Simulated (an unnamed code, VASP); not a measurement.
## Hg: VASP beside the unnamed code

```
Hg
1.0
     5.48595    0.00000    0.00000
    -2.74298    4.75098    0.00000
     0.00000    0.00000    3.40129
Hg
3
Direct
  0.00000 0.00000 0.00000
  0.33333 0.66667 0.50000
  0.66667 0.33333 0.50000
```

Alike in both runs: task relaxation of cell and atoms; functional PBE; k mesh 7 × 7 × 10; occupations fermi-dirac, width 0.05 eV; no spin polarisation.

|  | VASP | unnamed code |
| --- | --- | --- |
| version | VASP 6.6.1 | unnamed code |
| potentials or method | VASP PAW PBE potentials, release 64 (Hg_sv_GW) | PAW with the unnamed code's default frozen-core files, scalar-relativistic |
| plane-wave cutoff (eV) | 550 | 420 |
| valence electrons in the cell | 60 | 60 |

```tsv
	VASP	unnamed code	unnamed code less VASP
relaxed volume (Å³/atom)	28.99	29.47	+0.486
relaxed length of the cell vector where the two differ most in proportion (Å)	5.533	5.578	+0.0453
```

Spin-orbit coupling is off throughout.

Cost of the runs:

|  | VASP | unnamed code |
| --- | --- | --- |
| wall time | not given | 24 s |
| run on | 1 core | 1 thread |
| processor | AMD EPYC 9R45 (Zen 5) | Intel Xeon Platinum 8488C (Sapphire Rapids) |
| launch command | `mpirun -np 1 vasp_std > vasp.out` | `dft run input.yaml --threads 1 --pin off --max-ram 3072MiB --backend cpu --events-out ev --progress --plain --runs-dir out` |

Each run was timed once on a shared host, so it is rough. The unnamed code's time covers its whole relaxation, of 6 steps. The unnamed code was a development build.
